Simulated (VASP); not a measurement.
# Pt (Fm-3m) in VASP: a series of runs

The runs below take Pt through single point, relaxation of cell and atoms, with RPBE.

Everything below comes from runs of VASP 6.6.1. Logs are shortened: lines on timing, memory, paths and dates and some standing lists are left out, and cuts for length are marked.

## Step 1: The cell of the first run

It takes space group Fm-3m (No. 225, cubic). The conventional cell has a = 3.990 Å, b = 3.990 Å, c = 3.990 Å, α = 90.00°, β = 90.00°, γ = 90.00°. Within 3.7 Å of Pt (site symmetry m-3m) lie 12 Pt at 2.82 Å.

## Step 2: Single point, RPBE

File INCAR:

```
PREC = Accurate ; ENCUT = 500
EDIFF = 1E-6 ; ISMEAR = 0
SIGMA = 0.1 ; LREAL = False
LASPH = True ; NELM = 120
ALGO = Normal ; ISIF = 2
LWAVE = False ; LCHARG = False
GGA = RP ; NBANDS = 11
GGA_COMPAT = False
```

File KPOINTS:

```
Automatic mesh
0
Gamma
  8 8 8
```

File POSCAR:

```
Pt
1.0
    0.0000000000      1.9947760411      1.9947760411
    1.9947760411      0.0000000000      1.9947760411
    1.9947760411      1.9947760411      0.0000000000
Pt
1
Direct
    0.0000000000      0.0000000000      0.0000000000
```

Potentials or basis: VASP PAW PBE potentials, release 64 (Pt).

On the command line:

```
$ cat potpaw_PBE.64/Pt/POTCAR > POTCAR
$ mpirun -np 1 vasp_std > vasp.out
```

OUTCAR:

```text
PREC = Accurate
   ENCUT = 500
   EDIFF = 1E-6
   ISMEAR = 0
   LREAL = False
   LASPH = True
   NELM = 120
   ISIF = 2
   GGA = RP

 ion  position               nearest neighbor table
   1  0.000  0.000  0.000-

  LATTYP: Found a face centered cubic cell.
 ALAT       =     3.9895520822

  Lattice vectors:

 A1 = (   0.0000000000,   1.9947760411,   1.9947760411)
 A2 = (   1.9947760411,   0.0000000000,   1.9947760411)
 A3 = (   1.9947760411,   1.9947760411,   0.0000000000)

Analysis of symmetry for initial positions (statically):
=====================================================================
 Subroutine PRICEL returns:
 Original cell was already a primitive cell.

 Routine SETGRP: Setting up the symmetry group for a
 face centered cubic supercell.

 Subroutine GETGRP returns: Found 48 space group operations
 (whereof 48 operations were pure point group operations)
 out of a pool of 48 trial point group operations.

The static configuration has the point symmetry O_h .

Analysis of symmetry for dynamics (positions and initial velocities):
=====================================================================
 Subroutine PRICEL returns:
 Original cell was already a primitive cell.

 Routine SETGRP: Setting up the symmetry group for a
 face centered cubic supercell.

 Subroutine GETGRP returns: Found 48 space group operations
 (whereof 48 operations were pure point group operations)
 out of a pool of 48 trial point group operations.

The dynamic configuration has the point symmetry O_h .

 Subroutine INISYM returns: Found 48 space group operations
 (whereof 48 operations are pure point group operations),
 and found     1 'primitive' translations

----------------------------------------------------------------------------------------

                                     Primitive cell

  volume of cell :      15.8750

  direct lattice vectors                    reciprocal lattice vectors
     0.000000000  1.994776041  1.994776041    -0.250654705  0.250654705  0.250654705
     1.994776041  0.000000000  1.994776041     0.250654705 -0.250654705  0.250654705
     1.994776041  1.994776041  0.000000000     0.250654705  0.250654705 -0.250654705

  length of vectors
     2.821039331  2.821039331  2.821039331     0.434146684  0.434146684  0.434146684

  position of ions in fractional coordinates (direct lattice)
     0.000000000  0.000000000  0.000000000

  ion indices of the primitive-cell ions
   primitive index   ion index
                 1           1

----------------------------------------------------------------------------------------

 KPOINTS: Automatic mesh

Automatic generation of k-mesh.
 Grid dimensions read from file:
 generate k-points for:    8    8    8

 Generating k-lattice:

  Cartesian coordinates                     Fractional coordinates (reciprocal lattice)
    -0.031331838  0.031331838  0.031331838     0.125000000  0.000000000  0.000000000
     0.031331838 -0.031331838  0.031331838     0.000000000  0.125000000  0.000000000
     0.031331838  0.031331838 -0.031331838     0.000000000  0.000000000  0.125000000

  Length of vectors
     0.054268336  0.054268336  0.054268336

  Shift w.r.t. Gamma in fractional coordinates (k-lattice)
     0.000000000  0.000000000  0.000000000

 Subroutine IBZKPT returns following result:
 ===========================================

 Found     29 irreducible k-points:

 Following reciprocal coordinates:
            Coordinates               Weight
  0.000000  0.000000  0.000000      1.000000
  0.125000  0.000000  0.000000      8.000000
  0.250000  0.000000  0.000000      8.000000
  0.375000  0.000000  0.000000      8.000000
  0.500000  0.000000  0.000000      4.000000
  0.125000  0.125000  0.000000      6.000000
[... 16 lines left out ...]
  0.500000  0.250000  0.125000     48.000000
 -0.375000  0.250000  0.125000     24.000000
 [... further k-points ...]
   k-points           NKPTS =     29   k-points in BZ     NKDIM =     29   number of bands    NBANDS=     11
   number of dos      NEDOS =    301   number of ions     NIONS =      1
   total plane-waves  NPLWV =  13824
   dimension x,y,z NGX =    24 NGY =   24 NGZ =   24
   dimension x,y,z NGXF=    48 NGYF=   48 NGZF=   48
   ions per type =               1
   NGX,Y,Z   is equivalent  to a cutoff of  14.14, 14.14, 14.14 a.u.
   NGXF,Y,Z  is equivalent  to a cutoff of  28.29, 28.29, 28.29 a.u.
 SYSTEM =  unknown system
   PREC   = accura    normal or accurate (medium, high low for compatibility)
   ISTART =      0    job   : 0-new  1-cont  2-samecut
   ICHARG =      2    charge: 1-file 2-atom 10-const
   ISPIN  =      1    spin polarized calculation?
   LNONCOLLINEAR =      F non collinear calculations
   LSORBIT =      F    spin-orbit coupling
   LASPH  =      T    aspherical Exc in radial PAW
   ENCUT  =  500.0 eV  36.75 Ry    6.06 a.u.   5.14  5.14  5.14*2*pi/ulx,y,z
   NELM   =    120;   NELMIN=  2; NELMDL= -5     # of ELM steps
   EDIFF  = 0.1E-05   stopping-criterion for ELM
   LREAL  =      F    real-space projection
   EDIFFG = 0.1E-04   stopping-criterion for IOM
   NSW    =      0    number of steps for IOM
   IBRION =     -1    ionic relax: 0-MD 1-quasi-New 2-CG
   NFREE  =      0    steps in history (QN), initial steepest desc. (CG)
   ISIF   =      2    stress and relaxation
   ISYM   =      2    0-nonsym 1-usesym 2-fastsym
   POTIM  = 0.5000    time-step for ionic-motion
   TEBEG  =    0.0;   TEEND  =   0.0 temperature during run
   PSTRESS=    0.0 pullay stress
   NELECT =      10.0000    total number of electrons
   NUPDOWN=      -1.0000    fix difference up-down
   EMIN   =  10.00;   EMAX   =-10.00  energy-range for DOS
   EFERMI =   0.00;   METHOD = LEGACY
   ISMEAR =     0;   SIGMA  =   0.10  broadening in eV -4-tet -1-fermi 0-gaus
   EFERMI_NEDOS =   21; number of points for ismear=-14 and -15
   IALGO  =     38    algorithm
   IMIX   =      4    mixing-type and parameters
     AMIX     =   0.40;   BMIX     =  1.00
     AMIX_MAG =   1.60;   BMIX_MAG =  1.00
  volume/ion in A,a.u.               =      15.87       107.13
  Fermi-wavevector in a.u.,A,eV,Ry     =   1.403365  2.651976 26.795773  1.969434
  Thomas-Fermi vector in A             =   2.526034
   LORBIT       =      0    0 simple, 1 ext, 2 COOP (PROOUT), +10 PAW based schemes
   GGA     = RP    functional components
   LHFCALC =     F    Hartree Fock is set to
   AEXX    =    0.0000 exact exchange contribution
   IVDW    =     0    specifies the selected vdW correction
   LEPSILON=     F    determine dielectric tensor
   LRPA    =     F    only Hartree local field effects (RPA)
 non-spin polarized calculation
 Gauss-broadening in eV      SIGMA  =   0.10
  energy-cutoff  :      500.00
  volume of cell :       15.87
 maximum number of plane-waves:       415
 NGX is ok and might be reduce to    24

 number of electron      10.0000001 magnetization

 Free energy of the ion-electron system (eV)
  ---------------------------------------------------
  ext. energy  EPLUGINS =         0.00000000
  ---------------------------------------------------
  free energy    TOTEN  =        -5.44438565 eV

  energy without entropy =       -5.43443221  energy(sigma->0) =       -5.43940893

 E-fermi :  10.3112     XC(G=0): -13.1325

 val. band max:       10.1853444180   @ k =  -0.3750   0.3750   0.0000
 cond. band min:      10.3226937408   @ k =  -0.2500   0.1250   0.0000
 fundamental gap:      0.1373493228
 Fermi energy:        10.3112302293

 k-point     1 :       0.0000    0.0000    0.0000
  band No.  band energies     occupation
      1       0.7703      2.00000
      2       6.8792      2.00000
      3       6.8792      2.00000
      4       6.8792      2.00000
      5       8.8419      2.00000
      6       8.8419      2.00000
      7      25.1401      0.00000
      8      29.8384      0.00000
      9      29.8384      0.00000
     10      29.8384      0.00000
     11      34.9952      0.00000

 k-point     2 :       0.1250    0.0000    0.0000
  band No.  band energies     occupation
      1       1.3518      2.00000
      2       6.6610      2.00000
      3       7.0816      2.00000
      4       7.0816      2.00000
      5       8.7537      2.00000
      6       8.7537      2.00000
      7      25.9384      0.00000
      8      27.3839      0.00000
      9      30.6928      0.00000
     10      30.6928      0.00000
     11      35.9411      0.00000

 k-point     3 :       0.2500    0.0000    0.0000
  band No.  band energies     occupation
      1       2.7331      2.00000
      2       6.5716      2.00000
      3       7.2234      2.00000
      4       7.2234      2.00000
      5       9.0147      2.00000
      6       9.0147      2.00000
      7      23.3991      0.00000
      8      26.6625      0.00000
      9      32.4630      0.00000
     10      32.4630      0.00000
     11      33.4841      0.00000

 k-point     4 :       0.3750    0.0000    0.0000
  band No.  band energies     occupation
      1       3.5303      2.00000
      2       6.9670      2.00000
      3       6.9670      2.00000
      4       8.1540      2.00000
      5       9.8886      2.00000
      6       9.8886      2.00000
      7      18.8027      0.00000
      8      25.3320      0.00000
      9      30.3290      0.00000
     10      30.3290      0.00000
     11      36.2667      0.00000
[... 239 lines left out ...]
 k-point    22 :       0.3750    0.2500    0.1250
  band No.  band energies     occupation
      1       3.9579      2.00000
      2       5.6733      2.00000
      3       6.8744      2.00000
      4       8.4079      2.00000
      5       8.4875      2.00000
      6      10.3683      0.41933
      7      23.5583      0.00000
      8      25.6143      0.00000
      9      28.0379      0.00000
     10      30.3803      0.00000
     11      33.8596      0.00000

 k-point    23 :       0.5000    0.2500    0.1250
  band No.  band energies     occupation
      1       4.7620      2.00000
      2       6.1410      2.00000
      3       6.3975      2.00000
      4       8.1393      2.00000
      5       9.6760      2.00000
      6      12.1837      0.00000
      7      19.3394      0.00000
      8      24.3429      0.00000
      9      26.3115      0.00000
     10      30.4409      0.00000
     11      34.2535      0.00000

 k-point    24 :      -0.3750    0.2500    0.1250
  band No.  band energies     occupation
      1       4.7887      2.00000
      2       5.9505      2.00000
      3       7.2157      2.00000
      4       7.8956      2.00000
      5      10.1679      1.95737
      6      14.6785      0.00000
      7      15.6063      0.00000
      8      24.6426      0.00000
      9      25.1676      0.00000
     10      29.2677      0.00000
     11      36.0004      0.00000

 [... further k-points ...]
[... 5 lines left out ...]
  --------------------------------------------------------------------------------------
  -------------------------------------------------------------------------------------
  Total       -0.0602853     -0.0602853     -0.0602853      0.0000000      0.0000000      0.0000000
  in kB       -6.0842841     -6.0842841     -6.0842841      0.0000000      0.0000000      0.0000000
  external PRESSURE =      -6.0842841 kB  Pullay stress =       0.0000000 kB

 VOLUME and BASIS-vectors are now :
 -----------------------------------------------------------------------------
  energy-cutoff  :      500.00
  volume of cell :       15.87
      direct lattice vectors                 reciprocal lattice vectors
     0.000000000  1.994776041  1.994776041    -0.250654705  0.250654705  0.250654705
     1.994776041  0.000000000  1.994776041     0.250654705 -0.250654705  0.250654705
     1.994776041  1.994776041  0.000000000     0.250654705  0.250654705 -0.250654705

 POSITION                                       TOTAL-FORCE (eV/Angst)
 -----------------------------------------------------------------------------------
      0.00000      0.00000      0.00000        -0.000000     -0.000000     -0.000000
 -----------------------------------------------------------------------------------
    total drift:                               -0.000000      0.000000     -0.000000

  FREE ENERGIE OF THE ION-ELECTRON SYSTEM (eV)
  ---------------------------------------------------
  free  energy   TOTEN  =        -5.4443856473 eV

  energy  without entropy=       -5.4344322118  energy(sigma->0) =       -5.43940893
```

Wall time 6.3 s (1 thread of AMD EPYC (Zen 3), shared host); peak memory 0.11 GiB.

What came out:

- Free energy: -5.4444 eV
- Pressure: -0.6 GPa
- Band gap on the k mesh: zero (bands 5 and 6 overlap by 2.03 eV)

Levels at points of the mesh, in eV from the Fermi level:
```csv
k point,band 2,band 3,band 4,band 5,band 6,band 7,band 8,band 9
"(0.00, 0.00, 0.00)",-3.43,-3.43,-3.43,-1.47,-1.47,14.83,19.53,19.53
"(0.50, 0.00, 0.00)",-3.49,-3.49,-0.16,0.06,0.06,5.54,14.39,18.71
"(0.50, 0.50, 0.00)",-6.04,0.02,0.47,0.47,1.98,8.43,11.33,11.33
```

Caveat: the PAW data sets were made with another functional, which shifts forces and pressure a little; spin-orbit coupling is left out, which moves the levels of the heavy elements.

(Continued in part 2 of 2.)

The gap in the log of VASP goes by the Fermi energy; the results here count the filled bands.